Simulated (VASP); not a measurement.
A run of VASP 6.6.1 is set up as follows.

Contents of INCAR:

```
ALGO = Normal
EDIFF = 1E-6
ENCUT = 500
GGA = PS
GGA_COMPAT = F
ISIF = 2
ISMEAR = -1
LASPH = T
LCHARG = F
LREAL = F
LWAVE = F
NBANDS = 18
NELM = 120
PREC = Accurate
SIGMA = 0.05
```

File KPOINTS:

```
k-points
0
Gamma
  12 12 12
```

File POSCAR:

```
Ag
1.0
    0.0000000000      2.8381564130      2.8381564130
    2.8381564130      0.0000000000      2.8381564130
    2.8381564130      2.8381564130      0.0000000000
Ag
2
Direct
   -0.1250000000     -0.1250000000     -0.1250000000
    0.1250000000      0.1250000000      0.1250000000
```

Potentials or basis: VASP PAW PBE potentials, release 64 (Ag).

Launch:

```bash
$ cat potpaw_PBE.64/Ag/POTCAR > POTCAR
$ mpirun -np 1 vasp_std > vasp.out
```

(1) What does it give for the pressure?

(2) Estimate the band gap on the k mesh.

## Answers

(1) 12.7 GPa.

(2) zero (bands 11 and 12 overlap by 1.36 eV).

Caveat: the cell stands under pressure; the PAW data sets were made with another functional, which shifts forces and pressure a little.

Run time: the PBEsol single point behind this (2 atoms in its input) needed 40 s of wall time on one MPI rank of Intel Xeon 8481C. The host was shared with other jobs.
